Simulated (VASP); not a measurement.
**CsH: single point with r2SCAN**

The system is CsH.

```
Cs H
1.0
     3.83750    0.00000    0.00000
     0.00000    3.83750    0.00000
     0.00000    0.00000    3.81212
Cs H
1 1
Direct
  0.00000 0.00000 0.00000
  0.50000 0.50000 0.50000
```

This cell differs from its parent crystal: in-plane strain +0.005, then relaxed in part.

```
Program             : VASP 6.6.1
Task                : single point
Functional          : r2SCAN
Potentials or basis : VASP PAW PBE potentials, release 64 (Cs_sv, H)
Cutoff              : 550 eV
k mesh              : 6 × 6 × 6
Occupations         : gaussian, width 0.01 eV
Spin                : no spin polarisation
```

| Item | Value |
| --- | --- |
| Pressure | -0.1 GPa |
| Band gap on the k mesh | 3.14 eV |

Stress tensor (GPa, compression positive):
```
-0.19  0.00  0.00
 0.00 -0.19  0.00
 0.00  0.00  0.11
```

Levels at points of the mesh, in eV from the valence-band top:
```
           k point  band 3  band 4  band 5  band 6  band 7  band 8
(0.00, 0.00, 0.00)   -8.21   -8.18   -1.89    3.80    3.81    7.90
(0.50, 0.00, 0.00)   -8.06   -8.03   -0.26    3.18    4.58    6.55
(0.50, 0.50, 0.00)   -9.38   -7.90   -1.22    4.95    6.87    7.37
(0.00, 0.00, 0.50)   -8.05   -8.05   -0.25    3.20    4.61    6.53
(0.50, 0.00, 0.50)   -9.36   -7.92   -1.21    4.98    6.78    7.37
(0.50, 0.50, 0.50)   -9.15   -9.15    0.00    3.14    3.14    3.19
```

Run time: 87 s on 1 thread of Intel Xeon 8481C (shared host), peak memory 0.18 GiB.

Caveat: the cell differs from its parent crystal (in-plane strain +0.005, then relaxed in part); the PAW data sets were made with another functional, which shifts forces and pressure a little; spin-orbit coupling is left out, which moves the levels of the heavy elements. A k mesh can miss the band edges.
